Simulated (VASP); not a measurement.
## Sr: single point with PBE

Sr:

```
CELL_PARAMETERS angstrom
0.00000 4.87241 4.87241
4.87241 0.00000 4.87241
4.87241 4.87241 0.00000
ATOMIC_POSITIONS crystal
Sr 0.00000 0.00000 0.00000
Sr 0.25000 0.25000 0.25000
```

This cell differs from its parent crystal: volume scaled by 1.04.

| Item | Value |
| --- | --- |
| Program | VASP 6.6.1 |
| Task | single point |
| Functional | PBE |
| Potentials or basis | VASP PAW PBE potentials, release 64 (Sr_sv) |
| Cutoff | 520 eV |
| k mesh | 11 × 11 × 11 |
| Occupations | fermi-dirac, width 0.08 eV |
| Spin | no spin polarisation |

- Pressure: -0.1 GPa
- Band gap on the k mesh: zero (band 10 reaches 0.25 eV, above the bottom of band 11 at -0.43 eV)

Levels at points of the mesh, in eV from the Fermi level:
```csv
k point,band 7,band 8,band 9,band 10,band 11,band 12,band 13,band 14
"(0.00, 0.00, 0.00)",-19.61,-19.61,-2.62,0.62,0.62,0.62,0.88,0.88
```

It took 5.8 min on 1 thread of Oxide Virtual Turin-like Processor, on a shared host, peak memory 0.47 GiB.
